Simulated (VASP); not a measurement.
# MoS2 in VASP: single point with PBEsol+D4

Aim: the single point of MoS2 with PBEsol+D4.

Program: VASP 6.6.1. These are calculated values, not measurements. Logs are shortened: lines on timing, memory, paths and dates and some standing lists are left out, and cuts for length are marked.

### 1 The cell of the first run

The cell holds a slab with vacuum, 3 atoms: a = 3.125 Å, b = 3.125 Å, c = 33.083 Å, α = 90.00°, β = 90.00°, γ = 120.00°.

### 2 Single point, PBEsol+D4

Input file INCAR:

```
SYSTEM = MoS2
PREC = Accurate ; ENCUT = 400
EDIFF = 1E-6 ; ISMEAR = 0
SIGMA = 0.04 ; LREAL = .FALSE.
LASPH = .TRUE. ; NELM = 120
ALGO = Normal ; ISIF = 2
LWAVE = .FALSE. ; LCHARG = .TRUE.
LDIPOL = .TRUE. ; IDIPOL = 3
DIPOL = 0.5 0.5 0.593 ; GGA = PS
IVDW = 13 ; LELF = .TRUE.
LVHAR = .TRUE. ; LVACPOTAV = .TRUE.
NBANDS = 20 ; GGA_COMPAT = .FALSE.
NELMDL = -8
```

Input file KPOINTS:

```
Automatic mesh
0
G
  12 12 1
  0 0 0
```

Input file POSCAR:

```
MoS2
1.0
    3.1251708047      0.0000000000      0.0000000000
   -1.5625854024      2.7064773081      0.0000000000
    0.0000000000      0.0000000000     33.0826816452
S Mo
2 1
Direct
    0.6666666667      0.3333333333      0.5442418908
    0.6666666667      0.3333333333      0.6413503322
    0.3333333333      0.6666666667      0.5944168445
```

Potentials or basis: VASP PAW PBE potentials, release 64 (S, Mo_sv).

Launch:

```bash
$ cat potpaw_PBE.64/S/POTCAR potpaw_PBE.64/Mo_sv/POTCAR > POTCAR
$ mpirun -np 1 vasp_std > vasp.out
```

OUTCAR:

```text
SYSTEM = MoS2
   PREC = Accurate
   ENCUT = 400
   EDIFF = 1E-6
   ISMEAR = 0
   LREAL = .FALSE.
   LASPH = .TRUE.
   NELM = 120
   ISIF = 2
   GGA = PS
   IVDW = 13
   NELMDL = -8

 ion  position               nearest neighbor table
   1  0.667  0.333  0.544-   3 2.45   3 2.45   3 2.45
   2  0.667  0.333  0.641-   3 2.38   3 2.38   3 2.38
   3  0.333  0.667  0.594-   2 2.38   2 2.38   2 2.38   1 2.45   1 2.45   1 2.45

  LATTYP: Found a hexagonal cell.
 ALAT       =     3.1251708047
 C/A-ratio  =    10.5858795287

  Lattice vectors:

 A1 = (   3.1251708047,   0.0000000000,   0.0000000000)
 A2 = (  -1.5625854024,   2.7064773081,   0.0000000000)
 A3 = (   0.0000000000,   0.0000000000,  33.0826816452)

Analysis of symmetry for initial positions (statically):
=====================================================================
 Subroutine PRICEL returns:
 Original cell was already a primitive cell.

 Routine SETGRP: Setting up the symmetry group for a
 hexagonal supercell.

 Subroutine GETGRP returns: Found  6 space group operations
 (whereof  6 operations were pure point group operations)
 out of a pool of 24 trial point group operations.

The static configuration has the point symmetry C_3v.

Analysis of symmetry for dynamics (positions and initial velocities):
=====================================================================
 Subroutine PRICEL returns:
 Original cell was already a primitive cell.

 Routine SETGRP: Setting up the symmetry group for a
 hexagonal supercell.

 Subroutine GETGRP returns: Found  6 space group operations
 (whereof  6 operations were pure point group operations)
 out of a pool of 24 trial point group operations.

The dynamic configuration has the point symmetry C_3v.

 Subroutine INISYM returns: Found  6 space group operations
 (whereof  6 operations are pure point group operations),
 and found     1 'primitive' translations

----------------------------------------------------------------------------------------

                                     Primitive cell

  volume of cell :     279.8201

  direct lattice vectors                    reciprocal lattice vectors
     3.125170805  0.000000000  0.000000000     0.319982511  0.184741989  0.000000000
    -1.562585402  2.706477308  0.000000000     0.000000000  0.369483977  0.000000000
     0.000000000  0.000000000 33.082681645     0.000000000  0.000000000  0.030227296

  length of vectors
     3.125170805  3.125170805 33.082681645     0.369483977  0.369483977  0.030227296

  position of ions in fractional coordinates (direct lattice)
     0.666666667  0.333333333  0.544241891
     0.666666667  0.333333333  0.641350332
     0.333333333  0.666666667  0.594416845

  ion indices of the primitive-cell ions
   primitive index   ion index
                 1           1
                 2           2
                 3           3

----------------------------------------------------------------------------------------

 KPOINTS: Automatic mesh

Automatic generation of k-mesh.
 Grid dimensions read from file:
 generate k-points for:   12   12    1

 Generating k-lattice:

  Cartesian coordinates                     Fractional coordinates (reciprocal lattice)
     0.026665209  0.015395166  0.000000000     0.083333333  0.000000000  0.000000000
     0.000000000  0.030790331  0.000000000     0.000000000  0.083333333  0.000000000
     0.000000000  0.000000000  0.030227296     0.000000000  0.000000000  1.000000000

  Length of vectors
     0.030790331  0.030790331  0.030227296

  Shift w.r.t. Gamma in fractional coordinates (k-lattice)
     0.000000000  0.000000000  0.000000000

 Subroutine IBZKPT returns following result:
 ===========================================

 Found     19 irreducible k-points:

 Following reciprocal coordinates:
            Coordinates               Weight
  0.000000  0.000000  0.000000      1.000000
  0.083333 -0.000000  0.000000      6.000000
  0.166667 -0.000000  0.000000      6.000000
  0.250000 -0.000000  0.000000      6.000000
  0.333333 -0.000000  0.000000      6.000000
  0.416667 -0.000000  0.000000      6.000000
[... 11 lines left out ...]
  0.333333  0.250000  0.000000     12.000000
  0.333333  0.333333  0.000000      2.000000
   k-points           NKPTS =     19   k-points in BZ     NKDIM =     19   number of bands    NBANDS=     20
   number of dos      NEDOS =    301   number of ions     NIONS =      3
   total plane-waves  NPLWV =  86400
   dimension x,y,z NGX =    20 NGY =   20 NGZ =  216
   dimension x,y,z NGXF=    40 NGYF=   40 NGZF=  432
   ions per type =               2   1
   NGX,Y,Z   is equivalent  to a cutoff of  10.64, 10.64, 10.85 a.u.
   NGXF,Y,Z  is equivalent  to a cutoff of  21.28, 21.28, 21.71 a.u.
 SYSTEM =  MoS2
   PREC   = accura    normal or accurate (medium, high low for compatibility)
   ISTART =      0    job   : 0-new  1-cont  2-samecut
   ICHARG =      2    charge: 1-file 2-atom 10-const
   ISPIN  =      1    spin polarized calculation?
   LNONCOLLINEAR =      F non collinear calculations
   LSORBIT =      F    spin-orbit coupling
   LASPH  =      T    aspherical Exc in radial PAW
   ENCUT  =  400.0 eV  29.40 Ry    5.42 a.u.   5.10  5.10 53.95*2*pi/ulx,y,z
   NELM   =    120;   NELMIN=  2; NELMDL= -8     # of ELM steps
   EDIFF  = 0.1E-05   stopping-criterion for ELM
   LREAL  =      F    real-space projection
   EDIFFG = 0.1E-04   stopping-criterion for IOM
   NSW    =      0    number of steps for IOM
   IBRION =     -1    ionic relax: 0-MD 1-quasi-New 2-CG
   NFREE  =      0    steps in history (QN), initial steepest desc. (CG)
   ISIF   =      2    stress and relaxation
   ISYM   =      2    0-nonsym 1-usesym 2-fastsym
   POTIM  = 0.5000    time-step for ionic-motion
   TEBEG  =    0.0;   TEEND  =   0.0 temperature during run
   PSTRESS=    0.0 pullay stress
   NELECT =      26.0000    total number of electrons
   NUPDOWN=      -1.0000    fix difference up-down
   EMIN   =  10.00;   EMAX   =-10.00  energy-range for DOS
   EFERMI =   0.00;   METHOD = LEGACY
   ISMEAR =     0;   SIGMA  =   0.04  broadening in eV -4-tet -1-fermi 0-gaus
   EFERMI_NEDOS =   21; number of points for ismear=-14 and -15
   IALGO  =     38    algorithm
   IMIX   =      4    mixing-type and parameters
     AMIX     =   0.40;   BMIX     =  1.00
     AMIX_MAG =   1.60;   BMIX_MAG =  1.00
  volume/ion in A,a.u.               =      93.27       629.44
  Fermi-wavevector in a.u.,A,eV,Ry     =   0.741492  1.401216  7.480620  0.549810
  Thomas-Fermi vector in A             =   1.836145
   LORBIT       =      0    0 simple, 1 ext, 2 COOP (PROOUT), +10 PAW based schemes
   GGA     = PS    functional components
   LHFCALC =     F    Hartree Fock is set to
   AEXX    =    0.0000 exact exchange contribution
   IVDW    =    13    specifies the selected vdW correction
   LEPSILON=     F    determine dielectric tensor
   LRPA    =     F    only Hartree local field effects (RPA)
 non-spin polarized calculation
 Gauss-broadening in eV      SIGMA  =   0.04
  energy-cutoff  :      400.00
  volume of cell :      279.82
 maximum number of plane-waves:      5125
   NGX = 11   NGY = 11   NGZ =107

 dipolmoment           0.000000      0.000000     -0.002231 electrons x Angstroem

 number of electron      26.0000008 magnetization

 dipolmoment           0.000000      0.000000      0.003050 electrons x Angstroem

 Free energy of the ion-electron system (eV)
  ---------------------------------------------------
  ext. energy  EPLUGINS =         0.00000000
  ---------------------------------------------------
  free energy    TOTEN  =       -23.34560831 eV

  energy without entropy =      -23.34560831  energy(sigma->0) =      -23.34560831

 E-fermi :  -3.1390     XC(G=0):  -2.3972

 val. band max:       -3.4432552218   @ k =   0.3333   0.3333   0.0000
 cond. band min:      -1.7128218490   @ k =   0.1667   0.1667   0.0000
 fundamental gap:      1.7304333727
 Fermi energy:        -3.1389682927

 k-point     1 :       0.0000    0.0000    0.0000
  band No.  band energies     occupation
      1     -64.1745      2.00000
      2     -38.3860      2.00000
      3     -38.0955      2.00000
      4     -38.0955      2.00000
      5     -17.6129      2.00000
      6     -16.3954      2.00000
[... 12 lines left out ...]
     19       2.1289      0.00000
     20       2.4505      0.00000

 k-point     2 :       0.0833   -0.0000    0.0000
  band No.  band energies     occupation
      1     -64.1713      2.00000
      2     -38.3800      2.00000
      3     -38.1258      2.00000
      4     -38.1023      2.00000
      5     -17.5028      2.00000
      6     -16.3440      2.00000
[... 12 lines left out ...]
     19       2.2743      0.00000
     20       2.5984      0.00000

 k-point     3 :       0.1667   -0.0000    0.0000
  band No.  band energies     occupation
      1     -64.1627      2.00000
      2     -38.3638      2.00000
      3     -38.2085      2.00000
      4     -38.1212      2.00000
      5     -17.1887      2.00000
      6     -16.1971      2.00000
[... 12 lines left out ...]
     19       2.6899      0.00000
     20       3.0267      0.00000

 k-point     4 :       0.2500   -0.0000    0.0000
  band No.  band energies     occupation
      1     -64.1508      2.00000
      2     -38.3421      2.00000
      3     -38.3196      2.00000
      4     -38.1468      2.00000
      5     -16.7208      2.00000
      6     -15.9780      2.00000
[... 12 lines left out ...]
     19       3.3328      0.00000
     20       3.7292      0.00000

 k-point     5 :       0.3333   -0.0000    0.0000
  band No.  band energies     occupation
      1     -64.1389      2.00000
      2     -38.4300      2.00000
      3     -38.3190      2.00000
      4     -38.1725      2.00000
      5     -16.1929      2.00000
      6     -15.7276      2.00000
[... 12 lines left out ...]
     19       4.0253      0.00000
     20       4.3729      0.00000

 k-point     6 :       0.4167   -0.0000    0.0000
  band No.  band energies     occupation
      1     -64.1301      2.00000
      2     -38.5090      2.00000
      3     -38.3027      2.00000
      4     -38.1911      2.00000
      5     -15.7655      2.00000
      6     -15.5004      2.00000
[... 12 lines left out ...]
     19       4.2430      0.00000
     20       4.4551      0.00000

 k-point     7 :       0.5000   -0.0000    0.0000
  band No.  band energies     occupation
      1     -64.1269      2.00000
      2     -38.5377      2.00000
      3     -38.2967      2.00000
      4     -38.1978      2.00000
      5     -15.6130      2.00000
      6     -15.3880      2.00000
[... 12 lines left out ...]
     19       4.3336      0.00000
     20       4.7265      0.00000
[... 162 lines left out ...]
 k-point    15 :       0.3333    0.1667    0.0000
  band No.  band energies     occupation
      1     -64.1269      2.00000
      2     -38.4824      2.00000
      3     -38.2967      2.00000
      4     -38.2559      2.00000
      5     -15.6247      2.00000
      6     -15.3883      2.00000
[... 12 lines left out ...]
     19       5.1071      0.00000
     20       5.3045      0.00000

 k-point    16 :       0.4167    0.1667    0.0000
  band No.  band energies     occupation
      1     -64.1242      2.00000
      2     -38.5015      2.00000
      3     -38.2916      2.00000
      4     -38.2679      2.00000
      5     -15.4998      2.00000
      6     -15.2752      2.00000
[... 12 lines left out ...]
     19       5.5463      0.00000
     20       5.8102      0.00000

 k-point    17 :       0.2500    0.2500    0.0000
  band No.  band energies     occupation
      1     -64.1269      2.00000
      2     -38.4562      2.00000
      3     -38.2968      2.00000
      4     -38.2830      2.00000
      5     -15.6293      2.00000
      6     -15.3875      2.00000
[... 12 lines left out ...]
     19       4.9545      0.00000
     20       5.2805      0.00000

 k-point    18 :       0.3333    0.2500    0.0000
  band No.  band energies     occupation
      1     -64.1226      2.00000
      2     -38.4613      2.00000
      3     -38.3275      2.00000
      4     -38.2885      2.00000
      5     -15.4351      2.00000
      6     -15.2063      2.00000
[... 12 lines left out ...]
     19       4.7684      0.00000
     20       5.8759      0.00000

 k-point    19 :       0.3333    0.3333    0.0000
  band No.  band energies     occupation
      1     -64.1210      2.00000
      2     -38.4262      2.00000
      3     -38.3812      2.00000
      4     -38.2855      2.00000
      5     -15.3699      2.00000
      6     -15.1295      2.00000
[... 12 lines left out ...]
     19       4.0053      0.00000
     20       6.1767      0.00000

------------------------ aborting loop because EDIFF is reached ----------------------------------------

 vacuum level on the upper side and lower side of the slab       (xc-potential included)        -0.116        -0.151

  DFT-D4 for vdW energy calculation

  Edisp (eV):   -0.50985

  FORCE on cell =-STRESS in cart. coord.  units (eV):
  Direction    XX          YY          ZZ          XY          YZ          ZX
  --------------------------------------------------------------------------------------
  -------------------------------------------------------------------------------------
  Total      -0.90019    -0.90019    -2.69158     0.00000     0.00000     0.00000
  in kB      -5.15428    -5.15428   -15.41130     0.00000     0.00000     0.00000
  external pressure =       -8.57 kB  Pullay stress =        0.00 kB

 VOLUME and BASIS-vectors are now :
 -----------------------------------------------------------------------------
  energy-cutoff  :      400.00
  volume of cell :      279.82
      direct lattice vectors                 reciprocal lattice vectors
     3.125170805  0.000000000  0.000000000     0.319982511  0.184741989  0.000000000
    -1.562585402  2.706477308  0.000000000     0.000000000  0.369483977  0.000000000
     0.000000000  0.000000000 33.082681645     0.000000000  0.000000000  0.030227296

 POSITION                                       TOTAL-FORCE (eV/Angst)
 -----------------------------------------------------------------------------------
      1.56259      0.90216     18.00498         0.000000      0.000000      1.544714
      1.56259      0.90216     21.21759         0.000000     -0.000000     -0.014402
     -0.00000      1.80432     19.66490        -0.000000     -0.000000     -1.530312
 -----------------------------------------------------------------------------------
    total drift:                                0.000001     -0.000001     -0.000139

  FREE ENERGIE OF THE ION-ELECTRON SYSTEM (eV)
  ---------------------------------------------------
  free  energy   TOTEN  =       -23.8554625160 eV

  energy  without entropy=      -23.8554625160  energy(sigma->0) =      -23.85546252

 vacuum level on the upper side and lower side of the slab         2.452         2.387
```

It took 3.5 min on 1 thread of Intel Xeon (Emerald Rapids), shared host; peak memory 0.3 GiB.

What came out:

```yaml
Free_energy: -23.8555 eV
Largest_force: 1.545 eV/Å
Band_gap_on_the_k_mesh: 1.73 eV (least direct gap 1.94 eV)
Dispersion_energy_per_atom: -0.170 eV
Ionisation_potential_of_the_upper_face: 5.90 eV
```

Forces in eV/Å, atoms in the order of the input:
```
S    0.000  0.000  1.545
S    0.000  0.000 -0.014
Mo   0.000  0.000 -1.530
```

Caveat: the PAW data sets were made with another functional, which shifts forces and pressure a little.
